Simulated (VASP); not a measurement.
The system is Zr2N.

```
Zr N
1.0
     5.41300    0.00000    0.00000
     0.00000    5.41300    0.00000
     0.00000    0.00000    3.30779
Zr N
4 2
Direct
  0.29613 0.29613 0.00000
  0.70387 0.70387 0.00000
  0.79613 0.20387 0.50000
  0.20387 0.79613 0.50000
  0.00000 0.00000 0.00000
  0.50000 0.50000 0.50000
```

* Program: VASP 6.6.1
* Task: relaxation of cell and atoms
* Functional: PBEsol
* Potentials or basis: VASP PAW PBE potentials, release 64 (Zr_sv, N)
* Cutoff: 600 eV
* k mesh: 4 × 4 × 6
* Occupations: gaussian, width 0.1 eV
* Spin: no spin polarisation

At the start: pressure -4.7 GPa; volume 16.15 Å³/atom.

Problem. Where does the relaxation end?

Solution. Over 8 steps the energy falls by 6.3 meV/atom and the volume is 15.74 Å³/atom (-2.5 %); space group P4_2/mnm (No. 136, to 0.1 Å) before and after.

The path:
| step | energy change (eV) | largest force (eV/Å) | pressure (GPa) | volume (Å³) |
| --- | --- | --- | --- | --- |
| 1 | 0.0000 | 0.0027 | -4.69 | 96.92 |
| 2 | 0.0720 | 0.1547 | 9.03 | 90.44 |
| 3 | -0.0375 | 0.0488 | -0.05 | 94.47 |
| 4 | -0.0375 | 0.0500 | 0.05 | 94.43 |
| 5 | -0.0378 | 0.0177 | 0.03 | 94.42 |
| 6 | -0.0378 | 0.0065 | 0.02 | 94.42 |
| 7 | -0.0378 | 0.0102 | 0.02 | 94.42 |
| 8 | -0.0379 | 0.0013 | -0.05 | 94.45 |

Final structure:
```
Zr N
1.0
     5.37229    0.00000    0.00000
     0.00000    5.37229    0.00000
     0.00000    0.00000    3.27261
Zr N
4 2
Direct
  0.29571 0.29571 0.00000
  0.70429 0.70429 0.00000
  0.79571 0.20429 0.50000
  0.20429 0.79571 0.50000
  0.00000 0.00000 0.00000
  0.50000 0.50000 0.50000
```

Caveat: the PAW data sets were made with another functional, which shifts forces and pressure a little.

Cost: the PBEsol cell relaxation behind this (6 atoms in its input) took 4.4 min of wall time on one MPI rank of AMD EPYC 9R45 (Zen 5). The command was `mpirun -np 1 vasp_std > vasp.out`. The host was shared, so the time is rough.
